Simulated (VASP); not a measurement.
# P (P6_3/mmc) in VASP: notebook, part 3 of 3

VASP 6.6.1. The steps go on from the part before.

### Step 4. Relaxation of cell and atoms, PBE

This run uses another cell than the first one, of 15.00 Å³/atom.

The input, INCAR:

```
SYSTEM = P
  PREC = Accurate
  ENCUT = 600
  EDIFF = 1E-6
  ISMEAR = -1
  SIGMA = 0.05
  LREAL = .FALSE.
  LASPH = .TRUE.
  NELM = 100
  ALGO = Normal
  ISIF = 3
  LWAVE = .FALSE.
  LCHARG = .FALSE.
  GGA = PE
  IBRION = 2
  NSW = 60
  EDIFFG = -0.005
```

The input, KPOINTS:

```
Automatic mesh
0
G
  17 17 10
  0 0 0
```

The input, POSCAR:

```
P
1.0
    2.7756105922      0.0000000000      0.0000000000
   -1.3878052961      2.4037492838      0.0000000000
    0.0000000000      0.0000000000      4.4964891593
P
2
Direct
    0.3333333333      0.6666666667      0.2500000000
    0.6666666667      0.3333333333      0.7500000000
```

Potentials or basis: VASP PAW PBE potentials, release 64 (P).

Command:

```bash
$ cat potpaw_PBE.64/P/POTCAR > POTCAR
$ mpirun -np 1 vasp_std > vasp.out
```

OUTCAR:

```text
SYSTEM = P
   PREC = Accurate
   ENCUT = 600
   EDIFF = 1E-6
   ISMEAR = -1
   LREAL = .FALSE.
   LASPH = .TRUE.
   NELM = 100
   ISIF = 3
   GGA = PE
   IBRION = 2
   NSW = 60
   EDIFFG = -0.005

 ion  position               nearest neighbor table
   1  0.333  0.667  0.250-   2 2.76   2 2.76   2 2.76   2 2.76   2 2.76   2 2.76
   2  0.667  0.333  0.750-   1 2.76   1 2.76   1 2.76   1 2.76   1 2.76   1 2.76

  LATTYP: Found a hexagonal cell.
 ALAT       =     2.7756105922
 C/A-ratio  =     1.6200000000

  Lattice vectors:

 A1 = (   2.7756105922,   0.0000000000,   0.0000000000)
 A2 = (  -1.3878052961,   2.4037492838,   0.0000000000)
 A3 = (   0.0000000000,   0.0000000000,   4.4964891593)

Analysis of symmetry for initial positions (statically):
=====================================================================
 Subroutine PRICEL returns:
 Original cell was already a primitive cell.

 Routine SETGRP: Setting up the symmetry group for a
 hexagonal supercell.

 Subroutine GETGRP returns: Found 24 space group operations
 (whereof 12 operations were pure point group operations)
 out of a pool of 24 trial point group operations.

The static configuration has the point symmetry D_3d.
 The point group associated with its full space group is D_6h.

Analysis of symmetry for dynamics (positions and initial velocities):
=====================================================================
 Subroutine PRICEL returns:
 Original cell was already a primitive cell.

 Routine SETGRP: Setting up the symmetry group for a
 hexagonal supercell.

 Subroutine GETGRP returns: Found 24 space group operations
 (whereof 12 operations were pure point group operations)
 out of a pool of 24 trial point group operations.

The dynamic configuration has the point symmetry D_3d.
 The point group associated with its full space group is D_6h.

 Subroutine INISYM returns: Found 24 space group operations
 (whereof 12 operations are pure point group operations),
 and found     1 'primitive' translations

----------------------------------------------------------------------------------------

                                     Primitive cell

  volume of cell :      30.0000

  direct lattice vectors                    reciprocal lattice vectors
     2.775610592  0.000000000  0.000000000     0.360281087  0.208008382  0.000000000
    -1.387805296  2.403749284  0.000000000     0.000000000  0.416016765  0.000000000
     0.000000000  0.000000000  4.496489159     0.000000000  0.000000000  0.222395732

  length of vectors
     2.775610592  2.775610592  4.496489159     0.416016765  0.416016765  0.222395732

  position of ions in fractional coordinates (direct lattice)
     0.333333333  0.666666667  0.250000000
     0.666666667  0.333333333  0.750000000

  ion indices of the primitive-cell ions
   primitive index   ion index
                 1           1
                 2           2

----------------------------------------------------------------------------------------

 KPOINTS: Automatic mesh

[... 28 lines left out ...]
  0.235294  0.000000  0.000000      6.000000
  0.294118  0.000000  0.000000      6.000000
[... 16 lines left out ...]
  0.411765  0.117647  0.000000     12.000000
  0.176471  0.176471  0.000000      6.000000
 [... further k-points ...]
   k-points           NKPTS =    198   k-points in BZ     NKDIM =    198   number of bands    NBANDS=      9
   number of dos      NEDOS =    301   number of ions     NIONS =      2
   total plane-waves  NPLWV =  20736
   dimension x,y,z NGX =    24 NGY =   24 NGZ =   36
   dimension x,y,z NGXF=    48 NGYF=   48 NGZF=   72
   ions per type =               2
   NGX,Y,Z   is equivalent  to a cutoff of  14.37, 14.37, 13.31 a.u.
   NGXF,Y,Z  is equivalent  to a cutoff of  28.75, 28.75, 26.62 a.u.
 SYSTEM =  P
   PREC   = accura    normal or accurate (medium, high low for compatibility)
   ISTART =      0    job   : 0-new  1-cont  2-samecut
   ICHARG =      2    charge: 1-file 2-atom 10-const
   ISPIN  =      1    spin polarized calculation?
   LNONCOLLINEAR =      F non collinear calculations
   LSORBIT =      F    spin-orbit coupling
   LASPH  =      T    aspherical Exc in radial PAW
   ENCUT  =  600.0 eV  44.10 Ry    6.64 a.u.   5.54  5.54  8.98*2*pi/ulx,y,z
   NELM   =    100;   NELMIN=  2; NELMDL= -5     # of ELM steps
   EDIFF  = 0.1E-05   stopping-criterion for ELM
   LREAL  =      F    real-space projection
   EDIFFG = -.5E-02   stopping-criterion for IOM
   NSW    =     60    number of steps for IOM
   IBRION =      2    ionic relax: 0-MD 1-quasi-New 2-CG
   NFREE  =      1    steps in history (QN), initial steepest desc. (CG)
   ISIF   =      3    stress and relaxation
   ISYM   =      2    0-nonsym 1-usesym 2-fastsym
   POTIM  = 0.5000    time-step for ionic-motion
   TEBEG  =    0.0;   TEEND  =   0.0 temperature during run
   PSTRESS=    0.0 pullay stress
   NELECT =      10.0000    total number of electrons
   NUPDOWN=      -1.0000    fix difference up-down
   EMIN   =  10.00;   EMAX   =-10.00  energy-range for DOS
   EFERMI =   0.00;   METHOD = LEGACY
   ISMEAR =    -1;   SIGMA  =   0.05  broadening in eV -4-tet -1-fermi 0-gaus
   EFERMI_NEDOS =   21; number of points for ismear=-14 and -15
   IALGO  =     38    algorithm
   IMIX   =      4    mixing-type and parameters
     AMIX     =   0.40;   BMIX     =  1.00
     AMIX_MAG =   1.60;   BMIX_MAG =  1.00
  volume/ion in A,a.u.               =      15.00       101.22
  Fermi-wavevector in a.u.,A,eV,Ry     =   1.135101  2.145029 17.530477  1.288454
  Thomas-Fermi vector in A             =   2.271805
   LORBIT       =      0    0 simple, 1 ext, 2 COOP (PROOUT), +10 PAW based schemes
   GGA     = PE    functional components
   LHFCALC =     F    Hartree Fock is set to
   AEXX    =    0.0000 exact exchange contribution
   IVDW    =     0    specifies the selected vdW correction
   LEPSILON=     F    determine dielectric tensor
   LRPA    =     F    only Hartree local field effects (RPA)
 conjugate gradient relaxation of ions
 non-spin polarized calculation
  energy-cutoff  :      600.00
  volume of cell :       30.00
 maximum number of plane-waves:      1026
 NGX is ok and might be reduce to    24

--------------------------------------- Ionic step        1  -------------------------------------------

 number of electron      10.0000000 magnetization

 number of electron       9.9999998 magnetization

 Free energy of the ion-electron system (eV)
  ---------------------------------------------------
  ext. energy  EPLUGINS =         0.00000000
  ---------------------------------------------------
  free energy    TOTEN  =        -9.11317521 eV

  energy without entropy =       -9.10391201  energy(sigma->0) =       -9.10854361

------------------------ aborting loop because EDIFF is reached ----------------------------------------

  FORCE on cell =-STRESS in cart. coord.  units (eV):
  Direction    XX          YY          ZZ          XY          YZ          ZX
  --------------------------------------------------------------------------------------
  -------------------------------------------------------------------------------------
  Total       -0.6449771     -0.6449771     -0.2844400      0.0000000      0.0000000      0.0000000
  in kB      -34.4455895    -34.4455895    -15.1907759      0.0000000      0.0000000      0.0000000
  external PRESSURE =     -28.0273183 kB  Pullay stress =       0.0000000 kB
[... 167 lines left out ...]
--------------------------------------- Ionic step        6  -------------------------------------------

 number of electron      10.0000000 magnetization

 E-fermi :  10.0129     XC(G=0): -11.5326

 val. band max:        9.9930059739   @ k =   0.4118   0.1765   0.2000
 cond. band min:      10.0239655256   @ k =   0.3529   0.0588   0.4000
 fundamental gap:      0.0309595517
 Fermi energy:        10.0128822026

 k-point     1 :       0.0000    0.0000    0.0000
  band No.  band energies     occupation
      1      -6.5050      2.00000
      2      -1.0402      2.00000
      3       1.7476      2.00000
      4      15.1738      0.00000
      5      15.1738      0.00000
      6      16.3228      0.00000
      7      16.8535      0.00000
      8      16.8535      0.00000
      9      20.8977      0.00000
[... 347 lines left out ...]
--------------------------------------- Ionic step        8  -------------------------------------------

 number of electron      10.0000001 magnetization

 Free energy of the ion-electron system (eV)
  ---------------------------------------------------
  ext. energy  EPLUGINS =         0.00000000
  ---------------------------------------------------
  free energy    TOTEN  =        -9.13203436 eV

  energy without entropy =       -9.12590697  energy(sigma->0) =       -9.12897067

 E-fermi :   9.8804     XC(G=0): -11.4927

 val. band max:        9.8693978622   @ k =   0.3529   0.0588   0.4000
 cond. band min:       9.9000665096   @ k =   0.2353   0.2353   0.0000
 fundamental gap:      0.0306686473
 Fermi energy:         9.8804238684

 k-point     1 :       0.0000    0.0000    0.0000
  band No.  band energies     occupation
      1      -6.5407      2.00000
      2      -1.1629      2.00000
      3       1.6880      2.00000
      4      15.0175      0.00000
      5      15.0175      0.00000
      6      16.0751      0.00000
      7      16.6717      0.00000
      8      16.6717      0.00000
      9      20.7425      0.00000
[... 305 lines left out ...]
  FREE ENERGIE OF THE ION-ELECTRON SYSTEM (eV)
  ---------------------------------------------------
  free  energy   TOTEN  =        -9.1320343635 eV

  energy  without entropy=       -9.1259069672  energy(sigma->0) =       -9.12897067

 reached required accuracy - stopping structural energy minimisation
```

OSZICAR:

```text
N       E                     dE             d eps       ncg     rms          rms(c)
DAV:   1     0.253719679940E+02    0.25372E+02   -0.50767E+03  3564   0.108E+03
DAV:   2    -0.815327258231E+01   -0.33525E+02   -0.32588E+02  5554   0.129E+02
[... 50 lines left out ...]
   7 F= -.91318508E+01 E0= -.91287904E+01  d E =-.513350E-03
       N       E                     dE             d eps       ncg     rms          rms(c)
DAV:   1    -0.913230091532E+01   -0.44989E-03   -0.10330E-02  3712   0.653E-01    0.107E-01
DAV:   2    -0.913211921904E+01    0.18170E-03   -0.22738E-04  3760   0.125E-01    0.557E-02
DAV:   3    -0.913203379202E+01    0.85427E-04   -0.16320E-04  3676   0.808E-02    0.130E-02
DAV:   4    -0.913203436352E+01   -0.57150E-06   -0.11091E-06  3036   0.985E-03
   8 F= -.91320344E+01 E0= -.91289707E+01  d E =-.696904E-03
```

It took 2 min on 1 thread of Intel Xeon Platinum 8259CL at 2.50GHz (Skylake/Cascade Lake), shared host; peak memory 0.19 GiB.

What came out:

```
Free energy                           : -9.1320 eV
Relaxed volume                        : 14.50 Å³/atom
Relaxed cell                          : a = 2.705 Å, b = 2.705 Å, c = 4.578 Å, α = 90.00°, β = 90.00°, γ = 120.00°
Space group after relaxing (to 0.1 Å) : P6_3/mmc (No. 194)
Energy gained by relaxing             : 9.4 meV/atom
Ionic steps                           : 8
Pressure after relaxing               : 0.0 GPa
Band gap on the k mesh                : zero (bands 5 and 6 overlap by 10.52 eV)
```

The path:
| step | energy change (eV) | largest force (eV/Å) | pressure (GPa) | volume (Å³) |
| --- | --- | --- | --- | --- |
| 1 | 0.0000 | 0.0000 | -2.80 | 30.00 |
| 2 | -0.0111 | 0.0000 | 0.40 | 28.87 |
| 3 | -0.0111 | 0.0000 | 0.42 | 28.87 |
| 4 | -0.0151 | 0.0000 | 0.53 | 28.82 |
| 5 | -0.0152 | 0.0000 | 1.22 | 28.65 |
| 6 | -0.0182 | 0.0000 | 0.82 | 28.74 |
| 7 | -0.0187 | 0.0000 | -0.43 | 29.13 |
| 8 | -0.0189 | 0.0000 | -0.02 | 29.00 |

Final structure:
```xyz
2
Lattice="2.7046 0.0000 0.0000 -1.3523 2.3422 0.0000 0.0000 0.0000 4.5776" Properties=species:S:1:pos:R:3 pbc="T T T"
P     0.0000    1.5615    1.1444
P     1.3523    0.7807    3.4332
```

Levels at points of the mesh, in eV from the Fermi level:
```
           k point  band 2  band 3  band 4  band 5  band 6  band 7  band 8  band 9
(0.00, 0.00, 0.00)  -11.04   -8.19    5.14    5.14    6.19    6.79    6.79   10.86
(0.00, 0.00, 0.50)  -14.78   -1.51   -1.51    6.03    6.03    6.03    6.03   11.35
```

### Step 5. Summary

| task | cell | gap on the mesh (eV) | pressure (GPa) |
| --- | --- | --- | --- |
| relaxation of shape and atoms at fixed volume | relaxed from a = 2.490, b = 2.490, c = 4.218 Å, angles 90.0, 90.0, 120.0°, 2 atoms | none | 35.7 |
| relaxation of shape and atoms at fixed volume | relaxed from a = 2.593, b = 2.593, c = 4.391 Å, angles 90.0, 90.0, 120.0°, 2 atoms | none | 14.6 |
| relaxation of cell and atoms | relaxed from a = 2.776, b = 2.776, c = 4.496 Å, angles 90.0, 90.0, 120.0°, 2 atoms | none | 0.0 |

Alike in all rows: level PBE; potentials or basis VASP PAW PBE potentials, release 64 (P); no spin polarisation; k mesh 17 × 17 × 10; cutoff (eV) 600; smearing fermi-dirac 0.05 eV.

Total energies depend on the potentials used, so only differences within one code and one set of settings carry meaning.

The gap in the log of VASP goes by the Fermi energy; the results here count the filled bands.